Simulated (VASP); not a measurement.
Set up this calculation in VASP 6.6.1, as the native input.

```
Task                   : relaxation of cell and atoms
Functional             : PBE
Potentials or basis    : VASP PAW PBE potentials, release 64 (C)
Cutoff                 : 600 eV
k mesh                 : 12 × 12 × 10
Occupations            : gaussian, width 0.02 eV
Spin                   : no spin polarisation
Dipole correction      : no
Further INCAR settings : ALGO = Normal; EDIFF = 1e-07; IBRION = 2; EDIFFG = -0.01; NSW = 100; ISIF = 3
```

The structure of C lies in POSCAR:

```
C
1.0
    2.6053142217      0.0000000000      0.0000000000
   -1.3026571108      2.2562683008      0.0000000000
    0.0000000000      0.0000000000      2.7997064387
C
3
Direct
    0.0000000000      0.5000000000      0.6666666667
    0.5000000000      0.5000000000      0.3333333333
    0.5000000000      0.0000000000      0.0000000000
```

These files were run (other wordings do the same):

INCAR

```
SYSTEM = C
PREC = Accurate
ENCUT = 600
EDIFF = 1E-7
ISMEAR = 0
SIGMA = 0.02
LREAL = .FALSE.
LASPH = .TRUE.
NELM = 120
ALGO = Normal
ISIF = 3
LWAVE = .FALSE.
LCHARG = .FALSE.
GGA = PE
IBRION = 2
NSW = 100
EDIFFG = -0.01
GGA_COMPAT = .FALSE.
NELMIN = 4
```

KPOINTS

```
regular mesh
0
G
  12 12 10
  0 0 0
```

Potentials or basis: VASP PAW PBE potentials, release 64 (C).

Run with:

```bash
$ cat potpaw_PBE.64/C/POTCAR > POTCAR
$ mpirun -np 1 vasp_std > vasp.out
```

Results of the run:

```json
{
 "Relaxed volume": "5.49 Å³/atom",
 "Relaxed cell": "a = 2.605 Å, b = 2.605 Å, c = 2.801 Å, α = 90.00°, β = 90.00°, γ = 120.00°",
 "Space group after relaxing (to 0.1 Å)": "P6_222 (No. 180)",
 "Energy gained by relaxing": "0.0 meV/atom",
 "Ionic steps": "3",
 "Pressure after relaxing": "0.0 GPa",
 "Band gap on the k mesh": "1.93 eV (least direct gap 4.64 eV)"
}
```

Wall time 54 s on 1 thread of Intel Xeon 8481C (shared host), peak memory 0.14 GiB.
